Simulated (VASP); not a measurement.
# B2Se (P6_3mc) in VASP: notebook, part 2 of 2

VASP 6.6.1. Earlier steps stand in the parts before.

### 3 Single point, PBE

This run uses another cell than the first one, of 13.99 Å³/atom.

INCAR reads:

```
  PREC = Accurate
  ENCUT = 500
  EDIFF = 1E-6
  ISMEAR = 0
  SIGMA = 0.1
  LREAL = False
  LASPH = True
  NELM = 120
  ALGO = Normal
  ISIF = 2
  LWAVE = False
  LCHARG = True
  GGA = PE
  LELF = True
  LVHAR = True
  NBANDS = 21
  GGA_COMPAT = False
```

KPOINTS reads:

```
regular mesh
0
Gamma
  6 6 2
```

POSCAR reads:

```
B2Se
1.0
    2.9927938292      0.0000000000      0.0000000000
   -1.4963969146      2.5918354844      0.0000000000
    0.0000000000      0.0000000000     10.8183566280
B Se
4 2
Direct
    0.3333333333      0.6666666667      0.1507088491
    0.6666666667      0.3333333333      0.6507088491
    0.0000000000      0.0000000000      0.1361191331
    0.0000000000      0.0000000000      0.6361191331
    0.3333333333      0.6666666667      0.3381720178
    0.6666666667      0.3333333333      0.8381720178
```

Potentials or basis: VASP PAW PBE potentials, release 64 (B, Se).

Run with:

```sh
$ cat potpaw_PBE.64/B/POTCAR potpaw_PBE.64/Se/POTCAR > POTCAR
$ mpirun -np 1 vasp_std > vasp.out
```

OUTCAR:

```text
PREC = Accurate
   ENCUT = 500
   EDIFF = 1E-6
   ISMEAR = 0
   LREAL = False
   LASPH = True
   NELM = 120
   ISIF = 2
   GGA = PE

 ion  position               nearest neighbor table
   1  0.333  0.667  0.151-   3 1.74   3 1.74   3 1.74   5 2.03
   2  0.667  0.333  0.651-   4 1.74   4 1.74   4 1.74   6 2.03
   3  0.000  0.000  0.136-   1 1.74   1 1.74   1 1.74
   4  0.000  0.000  0.636-   2 1.74   2 1.74   2 1.74
   5  0.333  0.667  0.338-   1 2.03
   6  0.667  0.333  0.838-   2 2.03

  LATTYP: Found a hexagonal cell.
 ALAT       =     2.9927938292
 C/A-ratio  =     3.6148018358

  Lattice vectors:

 A1 = (   2.9927938292,   0.0000000000,   0.0000000000)
 A2 = (  -1.4963969146,   2.5918354844,   0.0000000000)
 A3 = (   0.0000000000,   0.0000000000,  10.8183566280)

Analysis of symmetry for initial positions (statically):
=====================================================================
 Subroutine PRICEL returns:
 Original cell was already a primitive cell.

 Routine SETGRP: Setting up the symmetry group for a
 hexagonal supercell.

 Subroutine GETGRP returns: Found 12 space group operations
 (whereof  6 operations were pure point group operations)
 out of a pool of 24 trial point group operations.

The static configuration has the point symmetry C_3v.
 The point group associated with its full space group is C_6v.

Analysis of symmetry for dynamics (positions and initial velocities):
=====================================================================
 Subroutine PRICEL returns:
 Original cell was already a primitive cell.

 Routine SETGRP: Setting up the symmetry group for a
 hexagonal supercell.

 Subroutine GETGRP returns: Found 12 space group operations
 (whereof  6 operations were pure point group operations)
 out of a pool of 24 trial point group operations.

The dynamic configuration has the point symmetry C_3v.
 The point group associated with its full space group is C_6v.

 Subroutine INISYM returns: Found 12 space group operations
 (whereof  6 operations are pure point group operations),
 and found     1 'primitive' translations

----------------------------------------------------------------------------------------

                                     Primitive cell

  volume of cell :      83.9161

  direct lattice vectors                    reciprocal lattice vectors
     2.992793829  0.000000000  0.000000000     0.334135947  0.192913479  0.000000000
    -1.496396915  2.591835484  0.000000000     0.000000000  0.385826958  0.000000000
     0.000000000  0.000000000 10.818356628     0.000000000  0.000000000  0.092435481

  length of vectors
     2.992793829  2.992793829 10.818356628     0.385826958  0.385826958  0.092435481

  position of ions in fractional coordinates (direct lattice)
     0.333333333  0.666666667  0.150708849
     0.666666667  0.333333333  0.650708849
     0.000000000  0.000000000  0.136119133
     0.000000000  0.000000000  0.636119133
     0.333333333  0.666666667  0.338172018
     0.666666667  0.333333333  0.838172018

[... 37 lines left out ...]
  0.000000  0.000000  0.000000      1.000000
  0.166667 -0.000000  0.000000      6.000000
  0.333333  0.000000  0.000000      6.000000
  0.500000 -0.000000  0.000000      3.000000
  0.166667  0.166667  0.000000      6.000000
  0.333333  0.166667  0.000000     12.000000
  0.333333  0.333333  0.000000      2.000000
  0.000000  0.000000  0.500000      1.000000
  0.166667 -0.000000  0.500000      6.000000
  0.333333  0.000000  0.500000      6.000000
  0.500000 -0.000000  0.500000      3.000000
  0.166667  0.166667  0.500000      6.000000
  0.333333  0.166667  0.500000     12.000000
  0.333333  0.333333  0.500000      2.000000
   k-points           NKPTS =     14   k-points in BZ     NKDIM =     14   number of bands    NBANDS=     21
   number of dos      NEDOS =    301   number of ions     NIONS =      6
   total plane-waves  NPLWV =  46080
   dimension x,y,z NGX =    24 NGY =   24 NGZ =   80
   dimension x,y,z NGXF=    48 NGYF=   48 NGZF=  160
   ions per type =               4   2
   NGX,Y,Z   is equivalent  to a cutoff of  13.33, 13.33, 12.29 a.u.
   NGXF,Y,Z  is equivalent  to a cutoff of  26.66, 26.66, 24.59 a.u.
 SYSTEM =  unknown system
   PREC   = accura    normal or accurate (medium, high low for compatibility)
   ISTART =      0    job   : 0-new  1-cont  2-samecut
   ICHARG =      2    charge: 1-file 2-atom 10-const
   ISPIN  =      1    spin polarized calculation?
   LNONCOLLINEAR =      F non collinear calculations
   LSORBIT =      F    spin-orbit coupling
   LASPH  =      T    aspherical Exc in radial PAW
   ENCUT  =  500.0 eV  36.75 Ry    6.06 a.u.   5.46  5.46 19.72*2*pi/ulx,y,z
   NELM   =    120;   NELMIN=  2; NELMDL= -5     # of ELM steps
   EDIFF  = 0.1E-05   stopping-criterion for ELM
   LREAL  =      F    real-space projection
   EDIFFG = 0.1E-04   stopping-criterion for IOM
   NSW    =      0    number of steps for IOM
   IBRION =     -1    ionic relax: 0-MD 1-quasi-New 2-CG
   NFREE  =      0    steps in history (QN), initial steepest desc. (CG)
   ISIF   =      2    stress and relaxation
   ISYM   =      2    0-nonsym 1-usesym 2-fastsym
   POTIM  = 0.5000    time-step for ionic-motion
   TEBEG  =    0.0;   TEEND  =   0.0 temperature during run
   PSTRESS=    0.0 pullay stress
   NELECT =      24.0000    total number of electrons
   NUPDOWN=      -1.0000    fix difference up-down
   EMIN   =  10.00;   EMAX   =-10.00  energy-range for DOS
   EFERMI =   0.00;   METHOD = LEGACY
   ISMEAR =     0;   SIGMA  =   0.10  broadening in eV -4-tet -1-fermi 0-gaus
   EFERMI_NEDOS =   21; number of points for ismear=-14 and -15
   IALGO  =     38    algorithm
   IMIX   =      4    mixing-type and parameters
     AMIX     =   0.40;   BMIX     =  1.00
     AMIX_MAG =   1.60;   BMIX_MAG =  1.00
  volume/ion in A,a.u.               =      13.99        94.38
  Fermi-wavevector in a.u.,A,eV,Ry     =   1.078607  2.038272 15.828936  1.163394
  Thomas-Fermi vector in A             =   2.214551
   LORBIT       =      0    0 simple, 1 ext, 2 COOP (PROOUT), +10 PAW based schemes
   GGA     = PE    functional components
   LHFCALC =     F    Hartree Fock is set to
   AEXX    =    0.0000 exact exchange contribution
   IVDW    =     0    specifies the selected vdW correction
   LEPSILON=     F    determine dielectric tensor
   LRPA    =     F    only Hartree local field effects (RPA)
 non-spin polarized calculation
 Gauss-broadening in eV      SIGMA  =   0.10
  energy-cutoff  :      500.00
  volume of cell :       83.92
 maximum number of plane-waves:      2176
 NGX is ok and might be reduce to    24

 number of electron      24.0000000 magnetization

 Free energy of the ion-electron system (eV)
  ---------------------------------------------------
  ext. energy  EPLUGINS =         0.00000000
  ---------------------------------------------------
  free energy    TOTEN  =       -30.39194333 eV

  energy without entropy =      -30.38079197  energy(sigma->0) =      -30.38636765

 E-fermi :   3.6322     XC(G=0): -10.0263

 val. band max:        3.3826496436   @ k =   0.3333   0.1667   0.0000
 cond. band min:       3.6702755633   @ k =   0.1667  -0.0000   0.0000
 fundamental gap:      0.2876259196
 Fermi energy:         3.6322483065

 k-point     1 :       0.0000    0.0000    0.0000
  band No.  band energies     occupation
      1     -12.0025      2.00000
      2     -11.9307      2.00000
      3      -6.8205      2.00000
      4      -6.1743      2.00000
      5      -2.0864      2.00000
      6      -0.1046      2.00000
[... 325 lines left out ...]
     20      12.7255      0.00000
     21      14.2190      0.00000

------------------------ aborting loop because EDIFF is reached ----------------------------------------

  FORCE on cell =-STRESS in cart. coord.  units (eV):
  Direction    XX          YY          ZZ          XY          YZ          ZX
  --------------------------------------------------------------------------------------
  -------------------------------------------------------------------------------------
  Total       -0.0073829     -0.0073829      0.2635919     -0.0000000      0.0000000     -0.0000000
  in kB       -0.1409582     -0.1409582      5.0326539     -0.0000000      0.0000000     -0.0000000
  external PRESSURE =       1.5835791 kB  Pullay stress =       0.0000000 kB

 VOLUME and BASIS-vectors are now :
 -----------------------------------------------------------------------------
  energy-cutoff  :      500.00
  volume of cell :       83.92
      direct lattice vectors                 reciprocal lattice vectors
     2.992793829  0.000000000  0.000000000     0.334135947  0.192913479  0.000000000
    -1.496396915  2.591835484  0.000000000     0.000000000  0.385826958  0.000000000
     0.000000000  0.000000000 10.818356628     0.000000000  0.000000000  0.092435481

 POSITION                                       TOTAL-FORCE (eV/Angst)
 -----------------------------------------------------------------------------------
     -0.00000      1.72789      1.63042        -0.000000      0.000000     -0.041084
      1.49640      0.86395      7.03960         0.000000      0.000000     -0.041084
      0.00000      0.00000      1.47259        -0.000000     -0.000000      0.008884
      0.00000      0.00000      6.88176        -0.000000      0.000000      0.008884
     -0.00000      1.72789      3.65847        -0.000000      0.000000      0.032200
      1.49640      0.86395      9.06764         0.000000      0.000000      0.032200
 -----------------------------------------------------------------------------------
    total drift:                               -0.000000     -0.000000     -0.000373

  FREE ENERGIE OF THE ION-ELECTRON SYSTEM (eV)
  ---------------------------------------------------
  free  energy   TOTEN  =       -30.3919433321 eV

  energy  without entropy=      -30.3807919725  energy(sigma->0) =      -30.38636765
```

Run time: 20 s. Hardware: 1 thread of Intel Xeon (Emerald Rapids), shared host; peak memory 0.2 GiB.

Results:

```
Free energy            : -30.3919 eV
Pressure               : 0.2 GPa
Largest force          : 0.041 eV/Å
Band gap on the k mesh : zero (bands 12 and 13 overlap by 4.66 eV)
```

Forces on the atoms (eV/Å):
```
B    0.000  0.000 -0.041
B    0.000  0.000 -0.041
B    0.000  0.000  0.009
B    0.000  0.000  0.009
Se   0.000  0.000  0.032
Se   0.000  0.000  0.032
```

Levels at points of the mesh, in eV from the Fermi level:
```
           k point  band 8  band 9  band 10  band 11  band 12  band 13  band 14  band 15  band 16  band 17
(0.00, 0.00, 0.00)    0.93    0.93     0.93     0.93     3.35     3.35     3.39     3.39     3.78     7.11
(0.50, 0.00, 0.00)   -4.28   -2.22    -1.80    -1.61    -1.51     1.19     1.42     2.26     2.76     5.65
(0.00, 0.00, 0.50)    0.93    0.93     0.93     2.02     2.02     3.37     3.37     3.37     3.37     7.50
(0.50, 0.00, 0.50)   -4.50   -1.90    -1.90    -1.56    -1.56     1.31     1.31     2.29     2.29     6.00
```

Caveat: the k points lie up to 0.40 Å⁻¹ apart, too coarse for converged energies and pressures of a metal; this functional lacks dispersion, which binds layers or chains, so the pressure and a relaxed spacing across them are unreliable.

The gap in the log of VASP goes by the Fermi energy; the results here count the filled bands.